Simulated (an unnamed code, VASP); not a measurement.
## MoS2 in VASP and in the unnamed code

```xyz
3
Lattice="3.1839 0.0000 0.0000 -1.5919 2.7573 0.0000 0.0000 0.0000 30.5725" Properties=species:S:1:pos:R:3 pbc="T T T"
Mo    0.0000    1.8382    9.0000
S     1.5919    0.9191   10.5524
S     1.5919    0.9191    7.4476
```

Alike in both runs: task single point; functional PBE; k mesh 12 × 12 × 1; occupations fermi-dirac, width 0.02 eV; no spin polarisation.

|  | VASP | unnamed code |
| --- | --- | --- |
| version | VASP 6.6.1 | unnamed code |
| potentials or method | VASP PAW PBE potentials, release 64 (Mo_sv, S) | plane waves, PAW |
| plane-wave cutoff (eV) | 520 | 420 |
| valence electrons in the cell | 26 | 26 |

|  | VASP | unnamed code | unnamed code less VASP |
| --- | --- | --- | --- |
| gap on the k mesh at the Fermi level (eV) | 1.61 | 1.59 | -0.012 |
| rms of the force components (eV/Å) | 0.088 | 0.093 | +0.0058 |

Atom by atom the forces differ by 0.006 eV/Å (rms over components). The functional is the same, so the differences come from potentials, cutoffs and numerics.

Time and hardware:

|  | VASP | unnamed code |
| --- | --- | --- |
| wall time | not given | 5.4 s |
| run on | 1 core | 2 threads |
| processor | AMD EPYC 7R43 (Zen 3) | AMD EPYC 7R13 (Zen 3) |
| launch command | `mpirun -np 1 vasp_std > vasp.out` | `dft run input.yaml --threads 2 --pin off --max-ram 20275MiB --backend cpu --events-out ev --progress --plain --runs-dir out` |

Each time is that of a single run on a host shared with other jobs, which can slow it. A run may also have computed things that aren't shown. The unnamed code was a development build. These times show the scale of the cost.
